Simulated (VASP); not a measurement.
Write the native input for VASP 6.6.1 that does the following.

```yaml
Task: single point
Functional: PBE
Potentials_or_basis: VASP PAW PBE potentials, release 64 (Hf_pv, O)
Cutoff: 520 eV
k_mesh: 2 × 2 × 2
Occupations: gaussian, width 0.05 eV
Spin: no spin polarisation
Dipole_correction: no
Further_INCAR_settings: ALGO = Normal; EDIFF = 1e-06; NBANDS = 106
```

The structure of HfO2 lies in POSCAR:

```
HfO2
1.0
    0.0000000000      5.3463280000      5.3463280000
    5.3463280000      0.0000000000      5.3463280000
    5.3463280000      5.3463280000      0.0000000000
Hf O
8 16
Direct
   -0.0240191960     -0.0099087635     -0.1202908800
   -0.1318550789      0.0293718418      0.4805776039
   -0.0716330910      0.4726228918      0.0193729229
   -0.0439212671      0.5482842616      0.4559979298
    0.4773396806      0.0492466044     -0.0945285250
    0.4469115064     -0.0312561257      0.4455808735
    0.4877342916      0.4926621599     -0.0421894242
    0.4054476269      0.5794719291      0.4481264524
   -0.0687407320      0.1932622727      0.0985974860
    0.3479718229     -0.0242898490      0.7536145369
    0.0729701769      0.6524123660      0.0769007251
    0.1208043165      0.6298675465      0.5042463725
    0.6259644002      0.1524506166      0.0118320462
    0.5748260301      0.1999515368      0.5257527222
    0.7611222132      0.5290737867      0.3174365658
    0.3794327621      0.7159173549      0.6602570961
    0.3147801631      0.3396525615      0.3011717575
    0.2483902035      0.3886189736      0.7958715777
    0.3655746524      0.9254331197      0.2011937913
    0.6130813523      0.6501181746      1.0073143660
    1.0734869802      0.0601062075      0.5745271334
    0.8043673153      0.4605249622      0.7513382082
    0.7739814130      0.8427138215      0.4204713029
    0.8140578917      0.8652305844      0.8236065015
```

One way to write it, as run:

INCAR

```
PREC     = Accurate       # precision mode
ENCUT    = 520            # plane-wave cutoff, eV
EDIFF    = 1E-6           # SCF threshold, eV
ISMEAR   = 0              # smearing method
SIGMA    = 0.05           # smearing width, eV
LREAL    = F              # projectors in reciprocal space
LASPH    = T              # aspherical terms in the spheres
NELM     = 120            # most SCF steps
ALGO     = Normal         # electronic algorithm
ISIF     = 2              # what is computed and relaxed
LWAVE    = F              # write WAVECAR
LCHARG   = F              # write CHGCAR
GGA      = PE             # functional
NBANDS   = 106            # bands
GGA_COMPAT= F
```

KPOINTS

```
regular mesh
0
Gamma
  2 2 2
```

Potentials or basis: VASP PAW PBE potentials, release 64 (Hf_pv, O).

Command:

```bash
$ cat potpaw_PBE.64/Hf_pv/POTCAR potpaw_PBE.64/O/POTCAR > POTCAR
$ mpirun -np 1 vasp_std > vasp.out
```

It gave:

```
Pressure               : -3.0 GPa
Largest force          : 7.072 eV/Å
Band gap on the k mesh : 2.65 eV (least direct gap 2.68 eV)
```

Caveat: the k points lie up to 0.51 Å⁻¹ apart; spin-orbit coupling is left out, which moves the levels of the heavy elements; forces of over 1 eV/Å act on the atoms, so gaps and moduli don't describe the material at rest.

It took 9.9 min on 1 thread of Oxide Virtual Turin-like Processor, on a shared host, peak memory 0.49 GiB.
